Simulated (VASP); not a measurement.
Write the native input for VASP 6.6.1 that does the following.

| Quantity | Value |
| --- | --- |
| Task | single point |
| Functional | PBE |
| Potentials or basis | VASP PAW PBE potentials, release 64 (K_sv, Y_sv, Mg_sv, C, N) |
| Cutoff | 840 eV |
| k mesh | 4 × 4 × 4 |
| Occupations | gaussian, width 0.1 eV |
| Spin | no spin polarisation |
| Dipole correction | no |
| Further INCAR settings | LREAL = Auto; ALGO = Normal; EDIFF = 1e-06; NBANDS = 55 |

The structure of KYMgC6N6 lies in POSCAR:

```
KYMgC6N6
1.0
    0.0000000000      5.3600000000      5.3600000000
    5.3600000000      0.0000000000      5.3600000000
    5.3600000000      5.3600000000      0.0000000000
K Y Mg C N
1 1 1 6 6
Direct
    0.7500000000      0.7500000000      0.7500000000
    0.5000000000      0.5000000000      0.5000000000
    0.0000000000      0.0000000000      0.0000000000
    0.8152985100      0.1847014900      0.1847014900
    0.1847014900      0.1847014900      0.8152985100
    0.8152985100      0.1847014900      0.8152985100
    0.1847014900      0.8152985100      0.8152985100
    0.8152985100      0.8152985100      0.1847014900
    0.1847014900      0.8152985100      0.1847014900
    0.7061567200      0.2938432800      0.2938432800
    0.2938432800      0.2938432800      0.7061567200
    0.7061567200      0.2938432800      0.7061567200
    0.2938432800      0.7061567200      0.7061567200
    0.7061567200      0.7061567200      0.2938432800
    0.2938432800      0.7061567200      0.2938432800
```

The input as run:

INCAR

```
ALGO = Normal ; EDIFF = 1E-6
ENCUT = 840 ; GGA = PE
GGA_COMPAT = False ; ISIF = 2
ISMEAR = 0 ; LASPH = True
LCHARG = True ; LELF = True
LREAL = Auto ; LVHAR = True
LWAVE = False ; NBANDS = 55
NELM = 120 ; PREC = Accurate
SIGMA = 0.1
```

KPOINTS

```
k-points
0
Gamma
  4 4 4
```

Potentials or basis: VASP PAW PBE potentials, release 64 (K_sv, Y_sv, Mg_sv, C, N).

Run with:

```console
$ cat potpaw_PBE.64/K_sv/POTCAR potpaw_PBE.64/Y_sv/POTCAR potpaw_PBE.64/Mg_sv/POTCAR potpaw_PBE.64/C/POTCAR potpaw_PBE.64/N/POTCAR > POTCAR
$ mpirun -np 1 vasp_std > vasp.out
```

Results of the run:

The pressure is 11.6 GPa, the largest force is 2.029 eV/Å and the band gap on the k mesh is 3.57 eV (least direct gap 3.68 eV).

Caveat: the cell stands under pressure; forces of over 1 eV/Å act on the atoms, so gaps and moduli don't describe the material at rest.

Run time: 12 min on 1 thread of AMD EPYC 7R43 64-Core Processor (Zen 3), with other jobs on the host, peak memory 0.85 GiB.
